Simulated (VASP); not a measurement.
Input of a VASP 6.6.1 run:

INCAR

```
SYSTEM = Na
PREC     = Accurate       ! precision mode
ENCUT    = 520            ! plane-wave cutoff, eV
EDIFF    = 1E-6           ! SCF threshold, eV
ISMEAR   = -1             ! smearing method
SIGMA    = 0.08           ! smearing width, eV
LREAL    = .False.        ! projectors in reciprocal space
LASPH    = .True.         ! aspherical terms in the spheres
NELM     = 60             ! most SCF steps
ALGO     = Normal         ! electronic algorithm
ISIF     = 2              ! what is computed and relaxed
LWAVE    = .False.        ! write WAVECAR
LCHARG   = .False.        ! write CHGCAR
NBANDS   = 14             ! bands
```

Contents of KPOINTS:

```
regular mesh
0
Gamma
  10 10 10
  0 0 0
```

File POSCAR:

```
Na
1.0
    0.0000000000      2.8882436037      2.8882436037
    2.8882436037      0.0000000000      2.8882436037
    2.8882436037      2.8882436037      0.0000000000
Na
2
Direct
   -0.1250000000     -0.1250000000     -0.1250000000
    0.1250000000      0.1250000000      0.1250000000
```

Potentials or basis: VASP PAW LDA potentials, release 64 (Na_pv).

Run with:

```bash
$ cat potpaw_LDA.64/Na_pv/POTCAR > POTCAR
$ mpirun -np 1 vasp_std > vasp.out
```

Q: What does it give for the pressure?

A: 8.3 GPa.

Q: What does it give for the band gap on the k mesh?

A: Zero (bands 7 and 8 overlap by 1.57 eV).

Caveat: the cell stands under pressure.

Timing: the LDA single point behind this (2 atoms in its input) took 19 s (wall time) on one MPI rank of Intel Xeon Platinum 8275CL (Skylake/Cascade Lake). The host was shared with other jobs, which can slow a run.
